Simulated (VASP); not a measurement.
Here is a VASP 6.6.1 calculation.

INCAR

```
PREC = Accurate
ENCUT = 520
EDIFF = 1E-6
ISMEAR = 0
SIGMA = 0.02
LREAL = F
LASPH = T
NELM = 150
ALGO = Normal
ISIF = 2
LWAVE = F
LCHARG = T
LMAXMIX = 4
LDAU = T
LDAUTYPE = 2
LDAUL = 2 -1
LDAUU = 4 0
LDAUJ = 0 0
LDAUPRINT = 1
GGA = PE
LELF = T
LVHAR = T
NBANDS = 33
```

Contents of KPOINTS:

```
Automatic mesh
0
Gamma
  6 6 10
```

Contents of POSCAR:

```
TiO2
1.0
    4.8491657601      0.0000000000      0.0000000000
    0.0000000000      4.8491657601      0.0000000000
    0.0000000000      0.0000000000      2.9367270299
Ti O
2 4
Direct
    0.5000000000      0.5000000000      0.0000000000
    0.0000000000      0.0000000000      0.5000000000
    0.6905248175      0.6905248175      0.5000000000
    0.8094751825      0.1905248175      0.0000000000
    0.1905248175      0.8094751825      0.0000000000
    0.3094751825      0.3094751825      0.5000000000
```

Potentials or basis: VASP PAW PBE potentials, release 64 (Ti_sv, O).

Launch:

```sh
$ cat potpaw_PBE.64/Ti_sv/POTCAR potpaw_PBE.64/O/POTCAR > POTCAR
$ mpirun -np 1 vasp_std > vasp.out
```

Task: Estimate the pressure.

Result: -4.6 GPa.

Task: What does it give for the band gap on the k mesh?

Result: 2.39 eV, indirect (least direct gap 2.40 eV).

Forces in eV/Å, atoms in the order of the input:
```
Ti   0.000  0.000  0.000
Ti   0.000  0.000  0.000
O    0.182  0.182  0.000
O   -0.182  0.182  0.000
O    0.182 -0.182  0.000
O   -0.182 -0.182  0.000
```

Caveat: the cell differs from its parent crystal (biaxial strain in the a-b plane: +4.5 %, then relaxed in part). A k mesh can miss the band edges.

Cost: the PBE+U single point behind this (6 atoms in its input) took 3.3 min of wall time on one MPI rank of AMD EPYC 7R13. The host was shared with other jobs, which can slow a run.
